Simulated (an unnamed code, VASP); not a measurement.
# Two plane-wave programs on InSb

```xyz
4
Lattice="4.6453 0.0000 0.0000 -2.3227 4.0230 0.0000 0.0000 0.0000 19.0491" Properties=species:S:1:pos:R:3 pbc="T T T"
In    0.0000    2.6820    5.2746
In    0.0000    2.6820   10.0691
Sb    2.3227    1.3410    4.5000
Sb    2.3227    1.3410    9.2946
```

Alike in both runs: task single point; functional PBE; dispersion D3(BJ); k mesh 6 × 6 × 1; occupations gaussian, width 0.05 eV; no spin polarisation.

```csv
,VASP,unnamed code
version,VASP 6.6.1,unnamed code
potentials or method,"VASP PAW PBE potentials, release 64 (In_d, Sb), cutoff 400 eV","scalar-relativistic, plane waves, PAW"
valence electrons in the cell,36,56
```

|  | VASP | unnamed code | unnamed code less VASP |
| --- | --- | --- | --- |
| gap on the k mesh at the Fermi level (eV) | 0.13 | 0.14 | +0.017 |
| least direct gap on the mesh (eV) | 0.21 | 0.22 | +0.005 |
| rms of the force components (eV/Å) | 0.041 | 0.040 | -0.0006 |

VASP's potentials hold 36 valence electrons a cell and the unnamed code's 56, so a difference there can come from the potentials and not from the codes.

Neither program's run includes spin-orbit coupling.

Time and hardware:

|  | VASP | unnamed code |
| --- | --- | --- |
| wall time | not given | 5.5 s |
| run on | 1 core | 1 thread |
| processor | Intel Xeon Platinum 8559C (Emerald Rapids) | Intel Xeon Platinum 8559C (Emerald Rapids) |
| launch command | `mpirun -np 1 vasp_std > vasp.out` | `dft run input.yaml --threads 1 --pin off --max-ram 3072MiB --backend cpu --events-out ev --progress --plain --runs-dir out` |

Each time is that of a single run on a host shared with other jobs, which can slow it. A time includes anything else that the run computed. The unnamed code was a development build.
